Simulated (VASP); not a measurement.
# P3O2 (R-3m) in VASP: single point with PBE

Aim: the single point of P3O2 with PBE.

Everything below comes from runs of VASP 6.6.1. Logs are shortened: lines on timing, memory, paths and dates and some standing lists are left out, and cuts for length are marked.

## Step 1: The cell of the first run

It takes space group R-3m (No. 166, trigonal). The conventional cell has a = 3.054 Å, b = 3.054 Å, c = 32.127 Å, α = 90.00°, β = 90.00°, γ = 120.00°. P (site symmetry -3m) has 6 O at 1.97 Å within 2.6 Å. Within 2.9 Å of P (site symmetry 3m) lie 3 P at 2.19 Å. Within 2.6 Å of O (site symmetry 3m) lie 3 P at 1.97 Å and 3 O at 2.49 Å.

## Step 2: Single point, PBE

INCAR

```
SYSTEM = P3O2
PREC = Accurate
ENCUT = 1340
EDIFF = 1E-6
ISMEAR = 0
SIGMA = 0.1
LREAL = .False.
LASPH = .True.
NELM = 120
ALGO = Normal
ISIF = 2
LWAVE = .False.
LCHARG = .False.
GGA = PE
NBANDS = 22
GGA_COMPAT = .False.
```

KPOINTS

```
Automatic mesh
0
Gamma
  6 6 6
  0 0 0
```

POSCAR

```
P3O2
1.0
    1.5268448851      0.8815243054     10.7089382198
   -1.5268448851      0.8815243054     10.7089382198
    0.0000000000     -1.7630486109     10.7089382198
P O
3 2
Direct
    0.0000000000      0.0000000000      0.0000000000
    0.1869420844      0.1869420844      0.1869420844
    0.8130579156      0.8130579156      0.8130579156
    0.3608033559      0.3608033559      0.3608033559
    0.6391966441      0.6391966441      0.6391966441
```

Potentials or basis: VASP PAW PBE potentials, release 64 (P, O_h).

Started as:

```bash
cat potpaw_PBE.64/P/POTCAR potpaw_PBE.64/O_h/POTCAR > POTCAR
mpirun -np 1 vasp_std > vasp.out
```

OUTCAR:

```text
SYSTEM = P3O2
   PREC = Accurate
   ENCUT = 1340
   EDIFF = 1E-6
   ISMEAR = 0
   LREAL = .False.
   LASPH = .True.
   NELM = 120
   ISIF = 2
   GGA = PE

 ion  position               nearest neighbor table
   1  0.000  0.000  0.000-   5 1.97   5 1.97   4 1.97   4 1.97   5 1.97   4 1.97
   2  0.187  0.187  0.187-   3 2.19   3 2.19   3 2.19
   3  0.813  0.813  0.813-   2 2.19   2 2.19   2 2.19
   4  0.361  0.361  0.361-   1 1.97   1 1.97   1 1.97
   5  0.639  0.639  0.639-   1 1.97   1 1.97   1 1.97

  LATTYP: Found a trigonal (rhomboedric) cell.
 ALAT       =    10.8530962494
 COS(alpha) =     0.9604166521

  Lattice vectors:

 A1 = (   1.5268448851,   0.8815243054,  10.7089382198)
 A2 = (  -1.5268448851,   0.8815243054,  10.7089382198)
 A3 = (   0.0000000000,  -1.7630486109,  10.7089382198)

Analysis of symmetry for initial positions (statically):
=====================================================================
 Subroutine PRICEL returns:
 Original cell was already a primitive cell.

 Routine SETGRP: Setting up the symmetry group for a
 trigonal (rhombohedral) supercell.

 Subroutine GETGRP returns: Found 12 space group operations
 (whereof 12 operations were pure point group operations)
 out of a pool of 12 trial point group operations.

The static configuration has the point symmetry D_3d.

Analysis of symmetry for dynamics (positions and initial velocities):
=====================================================================
 Subroutine PRICEL returns:
 Original cell was already a primitive cell.

 Routine SETGRP: Setting up the symmetry group for a
 trigonal (rhombohedral) supercell.

 Subroutine GETGRP returns: Found 12 space group operations
 (whereof 12 operations were pure point group operations)
 out of a pool of 12 trial point group operations.

The dynamic configuration has the point symmetry D_3d.

 Subroutine INISYM returns: Found 12 space group operations
 (whereof 12 operations are pure point group operations),
 and found     1 'primitive' translations

----------------------------------------------------------------------------------------

                                     Primitive cell

  volume of cell :      86.4822

  direct lattice vectors                    reciprocal lattice vectors
     1.526844885  0.881524305 10.708938220     0.327472689  0.189066445  0.031126646
    -1.526844885  0.881524305 10.708938220    -0.327472689  0.189066445  0.031126646
     0.000000000 -1.763048611 10.708938220     0.000000000 -0.378132890  0.031126646

  length of vectors
    10.853096249 10.853096249 10.853096249     0.379411848  0.379411848  0.379411848

  position of ions in fractional coordinates (direct lattice)
     0.000000000  0.000000000  0.000000000
     0.186942084  0.186942084  0.186942084
     0.813057916  0.813057916  0.813057916
     0.360803356  0.360803356  0.360803356
     0.639196644  0.639196644  0.639196644

  ion indices of the primitive-cell ions
   primitive index   ion index
                 1           1
                 2           2
                 3           3
                 4           4
                 5           5

----------------------------------------------------------------------------------------

 KPOINTS: Automatic mesh

Automatic generation of k-mesh.
 Grid dimensions read from file:
 generate k-points for:    6    6    6

 Generating k-lattice:

  Cartesian coordinates                     Fractional coordinates (reciprocal lattice)
     0.054578781  0.031511074  0.005187774     0.166666667  0.000000000  0.000000000
    -0.054578781  0.031511074  0.005187774     0.000000000  0.166666667  0.000000000
     0.000000000 -0.063022148  0.005187774     0.000000000  0.000000000  0.166666667

  Length of vectors
     0.063235308  0.063235308  0.063235308

  Shift w.r.t. Gamma in fractional coordinates (k-lattice)
     0.000000000  0.000000000  0.000000000

 Subroutine IBZKPT returns following result:
 ===========================================

 Found     32 irreducible k-points:

 Following reciprocal coordinates:
            Coordinates               Weight
  0.000000  0.000000  0.000000      1.000000
  0.166667  0.000000  0.000000      6.000000
  0.333333  0.000000 -0.000000      6.000000
  0.500000 -0.000000  0.000000      3.000000
  0.166667  0.166667  0.000000      6.000000
  0.333333  0.166667  0.000000     12.000000
[... 16 lines left out ...]
  0.500000  0.500000  0.166667      6.000000
 -0.333333  0.500000  0.166667     12.000000
 [... further k-points ...]
   k-points           NKPTS =     32   k-points in BZ     NKDIM =     32   number of bands    NBANDS=     22
   number of dos      NEDOS =    301   number of ions     NIONS =      5
   total plane-waves  NPLWV = ******
   dimension x,y,z NGX =   140 NGY =  140 NGZ =  140
   dimension x,y,z NGXF=   280 NGYF=  280 NGZF=  280
   ions per type =               3   2
   NGX,Y,Z   is equivalent  to a cutoff of  21.44, 21.44, 21.44 a.u.
   NGXF,Y,Z  is equivalent  to a cutoff of  42.89, 42.89, 42.89 a.u.
 SYSTEM =  P3O2
   PREC   = accura    normal or accurate (medium, high low for compatibility)
   ISTART =      0    job   : 0-new  1-cont  2-samecut
   ICHARG =      2    charge: 1-file 2-atom 10-const
   ISPIN  =      1    spin polarized calculation?
   LNONCOLLINEAR =      F non collinear calculations
   LSORBIT =      F    spin-orbit coupling
   LASPH  =      T    aspherical Exc in radial PAW
   ENCUT  = 1340.0 eV  98.49 Ry    9.92 a.u.  32.39 32.39 32.39*2*pi/ulx,y,z
   NELM   =    120;   NELMIN=  2; NELMDL= -5     # of ELM steps
   EDIFF  = 0.1E-05   stopping-criterion for ELM
   LREAL  =      F    real-space projection
   EDIFFG = 0.1E-04   stopping-criterion for IOM
   NSW    =      0    number of steps for IOM
   IBRION =     -1    ionic relax: 0-MD 1-quasi-New 2-CG
   NFREE  =      0    steps in history (QN), initial steepest desc. (CG)
   ISIF   =      2    stress and relaxation
   ISYM   =      2    0-nonsym 1-usesym 2-fastsym
   POTIM  = 0.5000    time-step for ionic-motion
   TEBEG  =    0.0;   TEEND  =   0.0 temperature during run
   PSTRESS=    0.0 pullay stress
   NELECT =      27.0000    total number of electrons
   NUPDOWN=      -1.0000    fix difference up-down
   EMIN   =  10.00;   EMAX   =-10.00  energy-range for DOS
   EFERMI =   0.00;   METHOD = LEGACY
   ISMEAR =     0;   SIGMA  =   0.10  broadening in eV -4-tet -1-fermi 0-gaus
   EFERMI_NEDOS =   21; number of points for ismear=-14 and -15
   IALGO  =     38    algorithm
   IMIX   =      4    mixing-type and parameters
     AMIX     =   0.40;   BMIX     =  1.00
     AMIX_MAG =   1.60;   BMIX_MAG =  1.00
  volume/ion in A,a.u.               =      17.30       116.72
  Fermi-wavevector in a.u.,A,eV,Ry     =   1.110590  2.098711 16.781567  1.233410
  Thomas-Fermi vector in A             =   2.247143
   LORBIT       =      0    0 simple, 1 ext, 2 COOP (PROOUT), +10 PAW based schemes
   GGA     = PE    functional components
   LHFCALC =     F    Hartree Fock is set to
   AEXX    =    0.0000 exact exchange contribution
   IVDW    =     0    specifies the selected vdW correction
   LEPSILON=     F    determine dielectric tensor
   LRPA    =     F    only Hartree local field effects (RPA)
 non-spin polarized calculation
 Gauss-broadening in eV      SIGMA  =   0.10
  energy-cutoff  :     1340.00
  volume of cell :       86.48
 maximum number of plane-waves:      9678
 NGX is ok and might be reduce to   140

 number of electron      27.0000000 magnetization

 Free energy of the ion-electron system (eV)
  ---------------------------------------------------
  ext. energy  EPLUGINS =         0.00000000
  ---------------------------------------------------
  free energy    TOTEN  =       -27.96819651 eV

  energy without entropy =      -27.95296673  energy(sigma->0) =      -27.96058162

 E-fermi :   4.2173     XC(G=0):  -8.8473

 val. band max:        4.1768266214   @ k =   0.0000   0.0000   0.0000
 cond. band min:       4.2175413492   @ k =  -0.3333   0.5000   0.3333
 fundamental gap:      0.0407147277
 Fermi energy:         4.2173254971

 k-point     1 :       0.0000    0.0000    0.0000
  band No.  band energies     occupation
      1     -18.2791      2.00000
      2     -15.0121      2.00000
      3     -11.9352      2.00000
      4      -4.1221      2.00000
      5      -3.6818      2.00000
      6      -0.9796      2.00000
[... 14 lines left out ...]
     21       9.4390      0.00000
     22      11.4891      0.00000

 k-point     2 :       0.1667    0.0000    0.0000
  band No.  band energies     occupation
      1     -17.9241      2.00000
      2     -14.9648      2.00000
      3     -11.4045      2.00000
      4      -4.7783      2.00000
      5      -3.6670      2.00000
      6      -2.5648      2.00000
[... 14 lines left out ...]
     21      10.0875      0.00000
     22      12.0134      0.00000

 k-point     3 :       0.3333    0.0000   -0.0000
  band No.  band energies     occupation
      1     -16.9852      2.00000
      2     -15.0172      2.00000
      3      -9.8573      2.00000
      4      -7.0022      2.00000
      5      -3.7325      2.00000
      6      -3.6347      2.00000
[... 14 lines left out ...]
     21      10.6673      0.00000
     22      11.5816      0.00000

 k-point     4 :       0.5000   -0.0000    0.0000
  band No.  band energies     occupation
      1     -16.1432      2.00000
      2     -15.3691      2.00000
      3      -8.0636      2.00000
      4      -8.0010      2.00000
      5      -6.0811      2.00000
      6      -4.1782      2.00000
[... 14 lines left out ...]
     21      11.0295      0.00000
     22      12.9650      0.00000

 k-point     5 :       0.1667    0.1667    0.0000
  band No.  band energies     occupation
      1     -17.9241      2.00000
      2     -14.9648      2.00000
      3     -11.4045      2.00000
      4      -4.7781      2.00000
      5      -3.6695      2.00000
      6      -2.5595      2.00000
[... 14 lines left out ...]
     21      10.0791      0.00000
     22      11.9986      0.00000

 k-point     6 :       0.3333    0.1667    0.0000
  band No.  band energies     occupation
      1     -17.2730      2.00000
      2     -14.9567      2.00000
      3     -10.3609      2.00000
      4      -6.3880      2.00000
      5      -3.8355      2.00000
      6      -3.0594      2.00000
[... 14 lines left out ...]
     21      10.4392      0.00000
     22      10.9507      0.00000

 k-point     7 :       0.5000    0.1667    0.0000
  band No.  band energies     occupation
      1     -16.2721      2.00000
      2     -15.2039      2.00000
      3      -8.4169      2.00000
      4      -7.9666      2.00000
      5      -5.0279      2.00000
      6      -4.1427      2.00000
[... 324 lines left out ...]
      6      -3.0652      2.00000
[... 14 lines left out ...]
     21      10.4241      0.00000
     22      11.0649      0.00000

 k-point    21 :      -0.3333    0.3333    0.1667
  band No.  band energies     occupation
      1     -16.2721      2.00000
      2     -15.2039      2.00000
      3      -8.4169      2.00000
      4      -7.9666      2.00000
      5      -5.0279      2.00000
      6      -4.1426      2.00000
[... 14 lines left out ...]
     21      10.5814      0.00000
     22      12.5485      0.00000

 k-point    22 :      -0.1667    0.3333    0.1667
  band No.  band energies     occupation
      1     -16.2720      2.00000
      2     -15.2039      2.00000
      3      -8.4168      2.00000
      4      -7.9667      2.00000
      5      -5.0280      2.00000
      6      -4.1428      2.00000
[... 14 lines left out ...]
     21      10.5915      0.00000
     22      12.7673      0.00000

 k-point    23 :       0.5000    0.5000    0.1667
  band No.  band energies     occupation
      1     -16.9852      2.00000
      2     -15.0172      2.00000
      3      -9.8573      2.00000
      4      -7.0022      2.00000
      5      -3.7324      2.00000
      6      -3.6348      2.00000
[... 14 lines left out ...]
     21      10.6608      0.00000
     22      11.7775      0.00000

 k-point    24 :      -0.3333    0.5000    0.1667
  band No.  band energies     occupation
      1     -16.2720      2.00000
      2     -15.2039      2.00000
      3      -8.4169      2.00000
      4      -7.9666      2.00000
      5      -5.0279      2.00000
      6      -4.1425      2.00000
[... 14 lines left out ...]
     21      10.5915      0.00000
     22      12.4913      0.00000

 [... further k-points ...]

------------------------ aborting loop because EDIFF is reached ----------------------------------------

  FORCE on cell =-STRESS in cart. coord.  units (eV):
  Direction    XX          YY          ZZ          XY          YZ          ZX
  --------------------------------------------------------------------------------------
  -------------------------------------------------------------------------------------
  Total       -0.1338191     -0.1338191     -0.0122381      0.0000000      0.0000000      0.0000000
  in kB       -2.4791439     -2.4791439     -0.2267249      0.0000000      0.0000000      0.0000000
  external PRESSURE =      -1.7283376 kB  Pullay stress =       0.0000000 kB

 VOLUME and BASIS-vectors are now :
 -----------------------------------------------------------------------------
  energy-cutoff  :     1340.00
  volume of cell :       86.48
      direct lattice vectors                 reciprocal lattice vectors
     1.526844885  0.881524305 10.708938220     0.327472689  0.189066445  0.031126646
    -1.526844885  0.881524305 10.708938220    -0.327472689  0.189066445  0.031126646
     0.000000000 -1.763048611 10.708938220     0.000000000 -0.378132890  0.031126646

 POSITION                                       TOTAL-FORCE (eV/Angst)
 -----------------------------------------------------------------------------------
      0.00000      0.00000      0.00000         0.000000     -0.000000      0.000000
      0.00000     -0.00000      6.00585         0.000000      0.000000     -0.087027
      0.00000     -0.00000     26.12096         0.000000     -0.000000      0.087027
      0.00000     -0.00000     11.59146         0.000000     -0.000000      0.013405
      0.00000     -0.00000     20.53535         0.000000      0.000000     -0.013405
 -----------------------------------------------------------------------------------
    total drift:                               -0.000000     -0.000000      0.000000

  FREE ENERGIE OF THE ION-ELECTRON SYSTEM (eV)
  ---------------------------------------------------
  free  energy   TOTEN  =       -27.9681965138 eV

  energy  without entropy=      -27.9529667252  energy(sigma->0) =      -27.96058162
```

It took 51 min on 1 thread of AMD EPYC 9R45 (Zen 5), shared host; peak memory 3.6 GiB.

Results:

* Free energy: -27.9682 eV
* Pressure: -0.2 GPa
* Largest force: 0.087 eV/Å
* Band gap on the k mesh: zero (an odd number of electrons rules out a gap without spin polarisation)

Forces in eV/Å, atoms in the order of the input:
```
P    0.000  0.000  0.000
P    0.000  0.000 -0.087
P    0.000  0.000  0.087
O    0.000  0.000  0.013
O    0.000  0.000 -0.013
```

Levels at points of the mesh, in eV from the Fermi level:
```
           k point  band 11  band 12  band 13  band 14  band 15  band 16  band 17  band 18
(0.00, 0.00, 0.00)    -2.67    -1.91    -0.04    -0.04     0.63     3.88     3.88     3.98
(0.50, 0.00, 0.00)    -3.72    -2.81    -2.78    -0.18     1.46     2.06     2.67     4.88
(0.50, 0.50, 0.00)    -3.71    -2.82    -2.78    -0.18     1.46     2.05     2.71     4.88
(0.50, 0.50, 0.50)    -2.39    -2.10    -0.04    -0.04     0.64     3.88     3.88     3.97
```

Caveat: the k points lie up to 0.40 Å⁻¹ apart, too coarse for converged energies and pressures of a metal; an odd number of electrons without spin polarisation forces a metal; a magnetic or distorted state may lie lower.

The gap in the log of VASP goes by the Fermi energy; the results here count the filled bands.